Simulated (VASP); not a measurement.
# TePb in VASP: notebook

The runs below take TePb through single point, with PBE.

Everything below comes from runs of VASP 6.6.1. Logs are shortened: lines on timing, memory, paths and dates and some standing lists are left out, and cuts for length are marked.

### 1 The cell of the first run

It takes space group Fm-3m (No. 225, cubic). The conventional cell has a = 6.570 Å, b = 6.570 Å, c = 6.570 Å, α = 90.00°, β = 90.00°, γ = 90.00°. Pb (site symmetry m-3m) has 6 Te at 3.28 Å within 4.3 Å. Within 4.3 Å of Te (site symmetry m-3m) lie 6 Pb at 3.28 Å.

### 2 Single point, PBE

The input, INCAR:

```
PREC = Accurate
ENCUT = 500
EDIFF = 1E-6
ISMEAR = 0
SIGMA = 0.1
LREAL = False
LASPH = True
NELM = 120
ALGO = Normal
ISIF = 2
LWAVE = False
LCHARG = False
GGA = PE
NBANDS = 28
GGA_COMPAT = False
```

The input, KPOINTS:

```
Automatic mesh
0
Gamma
  4 4 4
```

The input, POSCAR:

```
TePb
1.0
    4.6456710862      0.0000000000      0.0000000000
    0.0000000000      4.6456710862      0.0000000000
    0.0000000000      0.0000000000      6.5699710143
Pb Te
2 2
Direct
    0.0000000000      0.0000000000      0.0000000000
    0.5000000000      0.5000000000      0.5000000000
    0.5000000000      0.5000000000      0.0000000000
    0.0000000000      0.0000000000      0.5000000000
```

Potentials or basis: VASP PAW PBE potentials, release 64 (Pb_d, Te).

Run with:

```
$ cat potpaw_PBE.64/Pb_d/POTCAR potpaw_PBE.64/Te/POTCAR > POTCAR
$ mpirun -np 1 vasp_std > vasp.out
```

OUTCAR:

```text
PREC = Accurate
   ENCUT = 500
   EDIFF = 1E-6
   ISMEAR = 0
   LREAL = False
   LASPH = True
   NELM = 120
   ISIF = 2
   GGA = PE

 ion  position               nearest neighbor table
   1  0.000  0.000  0.000-   4 3.28   4 3.28   3 3.28   3 3.28   3 3.28   3 3.28
   2  0.500  0.500  0.500-   3 3.28   3 3.28   4 3.28   4 3.28   4 3.28   4 3.28
   3  0.500  0.500  0.000-   2 3.28   2 3.28   1 3.28   1 3.28   1 3.28   1 3.28
   4  0.000  0.000  0.500-   1 3.28   1 3.28   2 3.28   2 3.28   2 3.28   2 3.28

  LATTYP: Found a simple tetragonal cell.
 ALAT       =     4.6456710862
 C/A-ratio  =     1.4142135533

  Lattice vectors:

 A1 = (   4.6456710862,   0.0000000000,   0.0000000000)
 A2 = (   0.0000000000,   4.6456710862,   0.0000000000)
 A3 = (   0.0000000000,   0.0000000000,   6.5699710143)

Analysis of symmetry for initial positions (statically):
=====================================================================
 Subroutine PRICEL returns following result:

  LATTYP: Found a face centered cubic cell.
 ALAT       =     6.5699710354

  Lattice vectors:

 A1 = (  -2.3228355431,  -2.3228355431,  -3.2849855071)
 A2 = (   2.3228355431,  -2.3228355431,  -3.2849855072)
 A3 = (   0.0000000000,  -4.6456710862,   0.0000000000)

   2 primitive cells build up your supercell.

 Routine SETGRP: Setting up the symmetry group for a
 simple tetragonal supercell.

 Subroutine GETGRP returns: Found 16 space group operations
 (whereof 16 operations were pure point group operations)
 out of a pool of 16 trial point group operations.

The static configuration has the point symmetry D_4h.

Analysis of symmetry for dynamics (positions and initial velocities):
=====================================================================
 Subroutine PRICEL returns following result:

  LATTYP: Found a face centered cubic cell.
 ALAT       =     6.5699710354

  Lattice vectors:

 A1 = (  -2.3228355431,  -2.3228355431,  -3.2849855071)
 A2 = (   2.3228355431,  -2.3228355431,  -3.2849855072)
 A3 = (   0.0000000000,  -4.6456710862,   0.0000000000)

   2 primitive cells build up your supercell.

 Routine SETGRP: Setting up the symmetry group for a
 simple tetragonal supercell.

 Subroutine GETGRP returns: Found 16 space group operations
 (whereof 16 operations were pure point group operations)
 out of a pool of 16 trial point group operations.

The dynamic configuration has the point symmetry D_4h.

 Subroutine INISYM returns: Found 16 space group operations
 (whereof 16 operations are pure point group operations),
 and found     2 'primitive' translations

----------------------------------------------------------------------------------------

                                     Primitive cell

  volume of cell :      70.8974

  direct lattice vectors                    reciprocal lattice vectors
    -2.322835543 -2.322835543 -3.284985507    -0.215254154  0.000000000 -0.152207673
     2.322835543 -2.322835543 -3.284985507     0.215254154  0.000000000 -0.152207673
     0.000000000 -4.645671086  0.000000000     0.000000000 -0.215254154  0.152207673

  length of vectors
     4.645671071  4.645671071  4.645671086     0.263631422  0.263631422  0.263631422

  position of ions in fractional coordinates (direct lattice)
     0.000000000  0.000000000  0.000000000
     0.500000000  0.500000000  0.500000000

  ion indices of the primitive-cell ions
   primitive index   ion index
                 1           1
                 2           4

----------------------------------------------------------------------------------------

 KPOINTS: Automatic mesh

Automatic generation of k-mesh.
 Grid dimensions read from file:
 generate k-points for:    4    4    4

 Generating k-lattice:

  Cartesian coordinates                     Fractional coordinates (reciprocal lattice)
     0.053813539  0.000000000  0.000000000     0.250000000  0.000000000  0.000000000
     0.000000000  0.053813539  0.000000000     0.000000000  0.250000000  0.000000000
     0.000000000  0.000000000  0.038051918     0.000000000  0.000000000  0.250000000

  Length of vectors
     0.053813539  0.053813539  0.038051918

  Shift w.r.t. Gamma in fractional coordinates (k-lattice)
     0.000000000  0.000000000  0.000000000

 Subroutine IBZKPT returns following result:
 ===========================================

 Found     18 irreducible k-points:

 Following reciprocal coordinates:
            Coordinates               Weight
  0.000000  0.000000  0.000000      1.000000
  0.250000  0.000000  0.000000      4.000000
  0.500000  0.000000  0.000000      2.000000
  0.250000  0.250000  0.000000      4.000000
  0.500000  0.250000  0.000000      4.000000
  0.500000  0.500000  0.000000      1.000000
[... 10 lines left out ...]
  0.500000  0.250000  0.500000      4.000000
  0.500000  0.500000  0.500000      1.000000
   k-points           NKPTS =     18   k-points in BZ     NKDIM =     18   number of bands    NBANDS=     28
   number of dos      NEDOS =    301   number of ions     NIONS =      4
   total plane-waves  NPLWV =  62208
   dimension x,y,z NGX =    36 NGY =   36 NGZ =   48
   dimension x,y,z NGXF=    72 NGYF=   72 NGZF=   96
   ions per type =               2   2
   NGX,Y,Z   is equivalent  to a cutoff of  12.88, 12.88, 12.15 a.u.
   NGXF,Y,Z  is equivalent  to a cutoff of  25.77, 25.77, 24.29 a.u.
 SYSTEM =  unknown system
   PREC   = accura    normal or accurate (medium, high low for compatibility)
   ISTART =      0    job   : 0-new  1-cont  2-samecut
   ICHARG =      2    charge: 1-file 2-atom 10-const
   ISPIN  =      1    spin polarized calculation?
   LNONCOLLINEAR =      F non collinear calculations
   LSORBIT =      F    spin-orbit coupling
   LASPH  =      T    aspherical Exc in radial PAW
   ENCUT  =  500.0 eV  36.75 Ry    6.06 a.u.   8.47  8.47 11.98*2*pi/ulx,y,z
   NELM   =    120;   NELMIN=  2; NELMDL= -5     # of ELM steps
   EDIFF  = 0.1E-05   stopping-criterion for ELM
   LREAL  =      F    real-space projection
   EDIFFG = 0.1E-04   stopping-criterion for IOM
   NSW    =      0    number of steps for IOM
   IBRION =     -1    ionic relax: 0-MD 1-quasi-New 2-CG
   NFREE  =      0    steps in history (QN), initial steepest desc. (CG)
   ISIF   =      2    stress and relaxation
   ISYM   =      2    0-nonsym 1-usesym 2-fastsym
   POTIM  = 0.5000    time-step for ionic-motion
   TEBEG  =    0.0;   TEEND  =   0.0 temperature during run
   PSTRESS=    0.0 pullay stress
   NELECT =      40.0000    total number of electrons
   NUPDOWN=      -1.0000    fix difference up-down
   EMIN   =  10.00;   EMAX   =-10.00  energy-range for DOS
   EFERMI =   0.00;   METHOD = LEGACY
   ISMEAR =     0;   SIGMA  =   0.10  broadening in eV -4-tet -1-fermi 0-gaus
   EFERMI_NEDOS =   21; number of points for ismear=-14 and -15
   IALGO  =     38    algorithm
   IMIX   =      4    mixing-type and parameters
     AMIX     =   0.40;   BMIX     =  1.00
     AMIX_MAG =   1.60;   BMIX_MAG =  1.00
  volume/ion in A,a.u.               =      35.45       239.22
  Fermi-wavevector in a.u.,A,eV,Ry     =   1.073680  2.028960 15.684632  1.152788
  Thomas-Fermi vector in A             =   2.209486
   LORBIT       =      0    0 simple, 1 ext, 2 COOP (PROOUT), +10 PAW based schemes
   GGA     = PE    functional components
   LHFCALC =     F    Hartree Fock is set to
   AEXX    =    0.0000 exact exchange contribution
   IVDW    =     0    specifies the selected vdW correction
   LEPSILON=     F    determine dielectric tensor
   LRPA    =     F    only Hartree local field effects (RPA)
 non-spin polarized calculation
 Gauss-broadening in eV      SIGMA  =   0.10
  energy-cutoff  :      500.00
  volume of cell :      141.79
 maximum number of plane-waves:      3648
 NGX is ok and might be reduce to    36

 number of electron      39.9999988 magnetization

 Free energy of the ion-electron system (eV)
  ---------------------------------------------------
  ext. energy  EPLUGINS =         0.00000000
  ---------------------------------------------------
  free energy    TOTEN  =       -15.03154632 eV

  energy without entropy =      -15.03154632  energy(sigma->0) =      -15.03154632

 E-fermi :   5.4046     XC(G=0):  -9.0801

 val. band max:        4.9893356076   @ k =   0.5000   0.0000   0.5000
 cond. band min:       5.8215360865   @ k =   0.5000   0.0000   0.5000
 fundamental gap:      0.8322004789
 Fermi energy:         5.4045868292

 k-point     1 :       0.0000    0.0000    0.0000
  band No.  band energies     occupation
      1     -11.7035      2.00000
      2     -11.6578      2.00000
      3     -11.6564      2.00000
      4     -11.6559      2.00000
      5     -11.6506      2.00000
      6     -11.6506      2.00000
[... 20 lines left out ...]
     27      10.9048      0.00000
     28      10.9060      0.00000

 k-point     2 :       0.2500    0.0000    0.0000
  band No.  band energies     occupation
      1     -11.6914      2.00000
      2     -11.6609      2.00000
      3     -11.6589      2.00000
      4     -11.6545      2.00000
      5     -11.6505      2.00000
      6     -11.6500      2.00000
[... 20 lines left out ...]
     27      10.7389      0.00000
     28      10.7607      0.00000

 k-point     3 :       0.5000    0.0000    0.0000
  band No.  band energies     occupation
      1     -11.6710      2.00000
      2     -11.6710      2.00000
      3     -11.6639      2.00000
      4     -11.6639      2.00000
      5     -11.6451      2.00000
      6     -11.6451      2.00000
[... 20 lines left out ...]
     27      11.8406      0.00000
     28      11.8406      0.00000

 k-point     4 :       0.2500    0.2500    0.0000
  band No.  band energies     occupation
      1     -11.6894      2.00000
      2     -11.6756      2.00000
      3     -11.6569      2.00000
      4     -11.6545      2.00000
      5     -11.6518      2.00000
      6     -11.6444      2.00000
[... 392 lines left out ...]
     27      11.8404      0.00000
     28      11.8404      0.00000

 k-point    17 :       0.5000    0.2500    0.5000
  band No.  band energies     occupation
      1     -11.6779      2.00000
      2     -11.6779      2.00000
      3     -11.6623      2.00000
      4     -11.6623      2.00000
      5     -11.6452      2.00000
      6     -11.6452      2.00000
[... 20 lines left out ...]
     27      11.8794      0.00000
     28      11.8794      0.00000

 k-point    18 :       0.5000    0.5000    0.5000
  band No.  band energies     occupation
      1     -11.6890      2.00000
      2     -11.6890      2.00000
      3     -11.6573      2.00000
      4     -11.6573      2.00000
      5     -11.6444      2.00000
      6     -11.6444      2.00000
[... 20 lines left out ...]
     27      11.7396      0.00000
     28      11.7396      0.00000

------------------------ aborting loop because EDIFF is reached ----------------------------------------

  FORCE on cell =-STRESS in cart. coord.  units (eV):
  Direction    XX          YY          ZZ          XY          YZ          ZX
  --------------------------------------------------------------------------------------
  -------------------------------------------------------------------------------------
  Total       -0.0324927     -0.0324927     -0.0706981      0.0000000     -0.0000000      0.0000000
  in kB       -0.3671439     -0.3671439     -0.7988363      0.0000000     -0.0000000      0.0000000
  external PRESSURE =      -0.5110414 kB  Pullay stress =       0.0000000 kB

 VOLUME and BASIS-vectors are now :
 -----------------------------------------------------------------------------
  energy-cutoff  :      500.00
  volume of cell :      141.79
      direct lattice vectors                 reciprocal lattice vectors
     4.645671086  0.000000000  0.000000000     0.215254154  0.000000000  0.000000000
     0.000000000  4.645671086  0.000000000     0.000000000  0.215254154  0.000000000
     0.000000000  0.000000000  6.569971014     0.000000000  0.000000000  0.152207673

 POSITION                                       TOTAL-FORCE (eV/Angst)
 -----------------------------------------------------------------------------------
      0.00000      0.00000      0.00000         0.000000      0.000000     -0.000000
      2.32284      2.32284      3.28499        -0.000000     -0.000000      0.000000
      2.32284      2.32284      0.00000         0.000000      0.000000     -0.000000
      0.00000      0.00000      3.28499         0.000000      0.000000     -0.000000
 -----------------------------------------------------------------------------------
    total drift:                                0.000000      0.000000      0.000000

  FREE ENERGIE OF THE ION-ELECTRON SYSTEM (eV)
  ---------------------------------------------------
  free  energy   TOTEN  =       -15.0315463243 eV

  energy  without entropy=      -15.0315463241  energy(sigma->0) =      -15.03154632
```

Run time: 2.1 min. Hardware: 1 thread of Intel Xeon 8481C, shared host; peak memory 0.26 GiB.

What came out:

* Free energy: -15.0315 eV
* Pressure: -0.1 GPa
* Band gap on the k mesh: 0.83 eV

Caveat: spin-orbit coupling is left out, which moves the levels of the heavy elements. A k mesh can miss the band edges.

### 3 Single point, PBE

This run uses another cell than the first one, of 35.52 Å³/atom.

The input, INCAR:

```
PREC = Accurate
ENCUT = 500
EDIFF = 1E-6
ISMEAR = 0
SIGMA = 0.02
LREAL = F
LASPH = T
NELM = 120
ALGO = Normal
ISIF = 2
LWAVE = F
LCHARG = F
GGA = PE
NBANDS = 28
GGA_COMPAT = F
```

The input, KPOINTS:

```
regular mesh
0
Gamma
  6 6 4
```

Edit POSCAR of step 2 so:

```diff
@@ -4,3 +4,3 @@
     0.0000000000      4.6456710862      0.0000000000
-    0.0000000000      0.0000000000      6.5699710143
+    0.0000000000      0.0000000000      6.5834752094
 Pb Te
```

Potentials or basis: VASP PAW PBE potentials, release 64 (Pb_d, Te).

Run with:

```
$ cat potpaw_PBE.64/Pb_d/POTCAR potpaw_PBE.64/Te/POTCAR > POTCAR
$ mpirun -np 1 vasp_std > vasp.out
```

It took 2.7 min on 1 thread of Intel Xeon 8481C, shared host; peak memory 0.29 GiB.

Results (log left out):

| Quantity | Value |
| --- | --- |
| Free energy | -15.0418 eV |
| Pressure | -0.2 GPa |
| Band gap on the k mesh | 0.84 eV |

Stress tensor (GPa, compression positive):
```
-0.21  0.00  0.00
 0.00 -0.21  0.00
 0.00  0.00 -0.13
```

Levels at points of the mesh, in eV from the valence-band top:
| k point | band 16 | band 17 | band 18 | band 19 | band 20 | band 21 | band 22 | band 23 | band 24 | band 25 |
| --- | --- | --- | --- | --- | --- | --- | --- | --- | --- | --- |
| (0.00, 0.00, 0.00) | -2.50 | -2.50 | -1.15 | -1.15 | -1.13 | 3.52 | 3.99 | 4.04 | 4.04 | 5.30 |
| (0.50, 0.00, 0.00) | -2.76 | -0.89 | -0.89 | -0.52 | -0.52 | 1.69 | 1.69 | 1.86 | 1.86 | 4.60 |
| (0.50, 0.50, 0.00) | -4.09 | -2.51 | -2.51 | -2.49 | -2.49 | 3.52 | 3.52 | 5.27 | 5.27 | 5.32 |
| (0.00, 0.00, 0.50) | -1.90 | -1.90 | -1.90 | -1.23 | -1.23 | 2.54 | 2.54 | 4.27 | 4.27 | 4.43 |
| (0.50, 0.00, 0.50) | -0.73 | -0.72 | -0.72 | 0.00 | 0.00 | 0.84 | 0.84 | 1.40 | 1.40 | 1.41 |
| (0.50, 0.50, 0.50) | -3.43 | -3.43 | -3.43 | -0.28 | -0.28 | 1.72 | 1.72 | 5.21 | 5.21 | 5.21 |

Caveat: spin-orbit coupling is left out, which moves the levels of the heavy elements. A k mesh can miss the band edges.

### 4 Single point, PBE

The input, INCAR:

```
SYSTEM = TePb
ALGO     = Normal         ! electronic algorithm
EDIFF    = 1E-6           ! SCF threshold, eV
ENCUT    = 500            ! plane-wave cutoff, eV
GGA      = PE             ! functional
GGA_COMPAT= .False.      
ISIF     = 2              ! what is computed and relaxed
ISMEAR   = 0              ! smearing method
LASPH    = .True.         ! aspherical terms in the spheres
LCHARG   = .False.        ! write CHGCAR
LREAL    = .False.        ! projectors in reciprocal space
LWAVE    = .False.        ! write WAVECAR
NBANDS   = 28             ! bands
NELM     = 120            ! most SCF steps
PREC     = Accurate       ! precision mode
SIGMA    = 0.02           ! smearing width, eV
```

The input, KPOINTS:

```
k-points
0
Gamma
  6 6 4
  0 0 0
```

Edit POSCAR of step 3 so:

```diff
@@ -4,3 +4,3 @@
     0.0000000000      4.6456710862      0.0000000000
-    0.0000000000      0.0000000000      6.5834752094
+    0.0000000000      0.0000000000      6.5699710143
 Pb Te
```

Potentials or basis: VASP PAW PBE potentials, release 64 (Pb_d, Te).

Run with:

```
$ cat potpaw_PBE.64/Pb_d/POTCAR potpaw_PBE.64/Te/POTCAR > POTCAR
$ mpirun -np 1 vasp_std > vasp.out
```

OUTCAR:

```text
SYSTEM = TePb
   EDIFF = 1E-6
   ENCUT = 500
   GGA = PE
   ISIF = 2
   ISMEAR = 0
   LASPH = .True.
   LREAL = .False.
   NELM = 120
   PREC = Accurate

 ion  position               nearest neighbor table
   1  0.000  0.000  0.000-   4 3.28   4 3.28   3 3.28   3 3.28   3 3.28   3 3.28
   2  0.500  0.500  0.500-   3 3.28   3 3.28   4 3.28   4 3.28   4 3.28   4 3.28
   3  0.500  0.500  0.000-   2 3.28   2 3.28   1 3.28   1 3.28   1 3.28   1 3.28
   4  0.000  0.000  0.500-   1 3.28   1 3.28   2 3.28   2 3.28   2 3.28   2 3.28

[... 962 lines left out ...]
  --------------------------------------------------------------------------------------
  -------------------------------------------------------------------------------------
  Total       -0.1785372     -0.1785372      0.0753641      0.0000000      0.0000000      0.0000000
  in kB       -2.0173393     -2.0173393      0.8515592      0.0000000      0.0000000      0.0000000
  external PRESSURE =      -1.0610398 kB  Pullay stress =       0.0000000 kB

 VOLUME and BASIS-vectors are now :
 -----------------------------------------------------------------------------
  energy-cutoff  :      500.00
  volume of cell :      141.79
      direct lattice vectors                 reciprocal lattice vectors
     4.645671086  0.000000000  0.000000000     0.215254154  0.000000000  0.000000000
     0.000000000  4.645671086  0.000000000     0.000000000  0.215254154  0.000000000
     0.000000000  0.000000000  6.569971014     0.000000000  0.000000000  0.152207673

 POSITION                                       TOTAL-FORCE (eV/Angst)
 -----------------------------------------------------------------------------------
      0.00000      0.00000      0.00000        -0.000000      0.000000     -0.000000
      2.32284      2.32284      3.28499         0.000000     -0.000000      0.000000
      2.32284      2.32284      0.00000         0.000000      0.000000     -0.000000
      0.00000      0.00000      3.28499        -0.000000      0.000000     -0.000000
 -----------------------------------------------------------------------------------
    total drift:                                0.000000      0.000000      0.000000

  FREE ENERGIE OF THE ION-ELECTRON SYSTEM (eV)
  ---------------------------------------------------
  free  energy   TOTEN  =       -15.0416234473 eV

  energy  without entropy=      -15.0416234473  energy(sigma->0) =      -15.04162345
```

It took 2.7 min on 1 thread of Intel Xeon 8481C, shared host; peak memory 0.29 GiB.

Results:

```yaml
Free_energy: -15.0416 eV
Pressure: -0.1 GPa
Band_gap_on_the_k_mesh: 0.83 eV
```

Levels at points of the mesh, in eV from the valence-band top:
```csv
k point,band 17,band 18,band 19,band 20,band 21,band 22,band 23,band 24
"(0.00, 0.00, 0.00)",-2.51,-1.16,-1.15,-1.15,3.51,4.03,4.03,4.03
"(0.50, 0.00, 0.00)",-0.90,-0.90,-0.53,-0.53,1.69,1.69,1.86,1.86
"(0.50, 0.50, 0.00)",-2.51,-2.51,-2.51,-2.51,3.51,3.51,5.30,5.30
"(0.00, 0.00, 0.50)",-1.91,-1.91,-1.23,-1.23,2.55,2.55,4.26,4.26
"(0.50, 0.00, 0.50)",-0.73,-0.73,0.00,0.00,0.83,0.83,1.40,1.40
"(0.50, 0.50, 0.50)",-3.43,-3.43,-0.28,-0.28,1.73,1.73,5.20,5.20
```

Caveat: spin-orbit coupling is left out, which moves the levels of the heavy elements. A k mesh can miss the band edges.

### 5 The runs side by side

```csv
cell,k mesh,smearing,gap on the mesh (eV),pressure (GPa)
"a = 4.646, b = 4.646, c = 6.570 Å, 4 atoms",4 × 4 × 4,gaussian 0.1 eV,0.83,-0.1
"a = 4.646, b = 4.646, c = 6.583 Å, 4 atoms",6 × 6 × 4,gaussian 0.02 eV,0.84,-0.2
"a = 4.646, b = 4.646, c = 6.570 Å, 4 atoms",6 × 6 × 4,gaussian 0.02 eV,0.83,-0.1
```

Alike in all rows: task single point; level PBE; potentials or basis VASP PAW PBE potentials, release 64 (Pb_d, Te); no spin polarisation; cutoff (eV) 500.

Caveats: spin-orbit coupling is left out, which moves the levels of the heavy elements.

Total energies depend on the potentials used, so only differences within one code and one set of settings carry meaning.
